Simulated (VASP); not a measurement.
Al5GaAs6:

```
Al Ga As
1.0
    -0.07600   -0.02632    6.40639
     7.03860    0.02645   -0.08006
    -3.49639    6.08878    0.01602
Al Ga As
5 1 6
Cartesian
  1.2165 2.0172 6.3769
  -2.3723 4.0039 6.4260
  4.5563 0.1018 6.3403
  3.4984 1.9905 3.2009
  -0.1143 4.1229 3.2162
  0.0936 0.0411 3.3073
  1.1882 2.0325 2.3712
  4.6441 4.0056 2.2970
  4.6199 0.0567 2.3751
  3.5030 1.9355 5.4922
  -0.1107 4.0338 5.5894
  -0.1420 -0.0711 5.4858
```

| Property | Result |
| --- | --- |
| Program | VASP 6.6.1 |
| Task | relaxation of cell and atoms |
| Functional | PBE |
| Potentials or basis | VASP PAW PBE potentials, release 64 (Al, Ga_d, As) |
| Cutoff | 600 eV |
| k mesh | 2 × 3 × 3 |
| Occupations | gaussian, width 0.1 eV |
| Spin | no spin polarisation |

At the start: pressure 3.5 GPa; volume 22.93 Å³/atom.

Task: Where does the relaxation end?

Result: Over 16 steps the energy falls by 102.4 meV/atom and the volume is 23.56 Å³/atom (+2.8 %); space group P1 (No. 1, to 0.1 Å) before, P31m (No. 157, to 0.1 Å).

The path:
```tsv
step	energy change (eV)	largest force (eV/Å)	pressure (GPa)	volume (Å³)
1	0.0000	3.6586	3.45	275.11
2	-0.7857	1.0065	-2.07	294.64
3	-0.9935	0.7981	-0.90	287.44
4	-1.1534	0.4528	-0.22	283.74
5	-1.1728	0.3331	0.21	281.93
6	-1.2056	0.2188	0.05	282.51
7	-1.2111	0.2161	-0.03	282.87
8	-1.2207	0.1054	-0.02	282.85
9	-1.2214	0.1119	-0.02	282.84
10	-1.2247	0.0818	0.02	282.66
11	-1.2252	0.0886	0.04	282.57
12	-1.2275	0.0483	-0.01	282.75
13	-1.2277	0.0558	-0.01	282.81
14	-1.2283	0.0270	0.00	282.75
15	-1.2283	0.0269	0.00	282.75
16	-1.2285	0.0118	0.00	282.75
```

Final structure:
```
Al Ga As
1.0
     0.00136    0.00096    6.65104
     7.00718   -0.00124   -0.00225
    -3.50505    6.06751   -0.00039
Al Ga As
5 1 6
Cartesian
  1.1680 2.0199 6.6455
  4.6702 4.0368 6.6440
  1.1659 6.0622 6.6458
  3.5056 2.0277 3.3235
  0.0011 4.0501 3.3246
  0.0020 0.0063 3.3298
  1.1722 2.0325 2.4847
  -2.3324 4.0469 2.4853
  4.6686 0.0053 2.4852
  3.5026 2.0153 5.8106
  -0.0021 4.0406 5.8120
  3.5023 6.0619 5.8243
```

Caveat: the k points lie up to 0.47 Å⁻¹ apart in the final cell.

Cost: the PBE cell relaxation behind this (12 atoms in its input) took 31 min on one MPI rank of virtual AMD Turin. Launch command: `mpirun -np 1 vasp_std > vasp.out`. The host was shared, so the time is rough.
